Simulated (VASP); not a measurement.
Here is a VASP 6.6.1 calculation.

Contents of INCAR:

```
SYSTEM = GaP
PREC = Accurate
ENCUT = 450
EDIFF = 1E-7
ISMEAR = 0
SIGMA = 0.02
LREAL = .FALSE.
LASPH = .TRUE.
NELM = 120
ALGO = Normal
ISIF = 2
LWAVE = .FALSE.
LCHARG = .FALSE.
GGA = PS
IBRION = 2
NSW = 60
EDIFFG = -0.002
GGA_COMPAT = .FALSE.
NELMIN = 4
```

The input KPOINTS:

```
regular mesh
0
G
  8 8 8
  0 0 0
```

POSCAR

```
GaP
1.0
    0.0137877349      2.7328437813      2.7074863623
    2.7328437813      0.0137877349      2.7074863623
    2.7466315162      2.7466315162      0.0000000000
Ga P
1 1
Direct
    0.0007468819      0.0007468819     -0.0007468819
    0.2492531181      0.2492531181      0.2507468819
```

Potentials or basis: VASP PAW PBE potentials, release 64 (Ga_d, P).

Command:

```bash
$ cat potpaw_PBE.64/Ga_d/POTCAR potpaw_PBE.64/P/POTCAR > POTCAR
$ mpirun -np 1 vasp_std > vasp.out
```

(1) Predict the band gap on the k mesh.

(2) Estimate the energy gained by relaxing.

Answers

(1) 1.41 eV (least direct gap 1.72 eV).

(2) 0.0 meV/atom.

Caveat: the cell differs from its parent crystal (strained cell).

Cost: the PBEsol relaxation behind this (2 atoms in its input) took 92 s on one MPI rank of Intel Xeon 8259CL. The host was shared, so the time is rough.
